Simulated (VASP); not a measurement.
A run of VASP 6.6.1 is set up as follows.

File INCAR:

```
ALGO     = Normal         # electronic algorithm
EDIFF    = 1E-6           # SCF threshold, eV
ENCUT    = 500            # plane-wave cutoff, eV
GGA      = PE             # functional
GGA_COMPAT= F            
ISIF     = 2              # what is computed and relaxed
ISMEAR   = 0              # smearing method
LASPH    = T              # aspherical terms in the spheres
LCHARG   = F              # write CHGCAR
LREAL    = F              # projectors in reciprocal space
LWAVE    = F              # write WAVECAR
NBANDS   = 40             # bands
NELM     = 120            # most SCF steps
PREC     = Accurate       # precision mode
SIGMA    = 0.2            # smearing width, eV
```

File KPOINTS:

```
k-points
0
Gamma
  4 4 2
```

The input POSCAR:

```
Zr2Te3Pd2
1.0
    5.1427015436      0.0000000000      0.0000000000
   -2.5713507718      4.4537101809      0.0000000000
    0.0000000000      0.0000000000      8.4040335156
Zr Te Pd
2 3 2
Direct
    0.0000000000      0.0000000000      0.8524606825
    0.0000000000      0.0000000000      0.1475393175
    0.3333333333      0.6666666667      0.5000000000
    0.6666666667      0.3333333333      0.5000000000
    0.0000000000      0.0000000000      0.5000000000
    0.3333333333      0.6666666667      0.0000000000
    0.6666666667      0.3333333333      0.0000000000
```

Potentials or basis: VASP PAW PBE potentials, release 64 (Zr_sv, Te, Pd).

Launch:

```console
$ cat potpaw_PBE.64/Zr_sv/POTCAR potpaw_PBE.64/Te/POTCAR potpaw_PBE.64/Pd/POTCAR > POTCAR
$ mpirun -np 1 vasp_std > vasp.out
```

Question: Estimate the largest force.

Answer: 0.005 eV/Å.

Question: What does it give for the band gap on the k mesh?

Answer: Zero (bands 31 and 32 overlap by 0.49 eV).

Question: Predict the pressure.

Answer: 0.4 GPa.

Forces in eV/Å, atoms in the order of the input:
```
Zr   0.000  0.000 -0.005
Zr   0.000  0.000  0.005
Te   0.000  0.000  0.000
Te   0.000  0.000  0.000
Te   0.000  0.000  0.000
Pd   0.000  0.000  0.000
Pd   0.000  0.000  0.000
```

Caveat: the k points lie up to 0.37 Å⁻¹ apart; spin-orbit coupling is left out, which moves the levels of the heavy elements.

Cost: the PBE single point behind this (7 atoms in its input) took 1.7 min of wall time on one MPI rank of Intel Xeon (Emerald Rapids). The host was shared, so the time is rough.
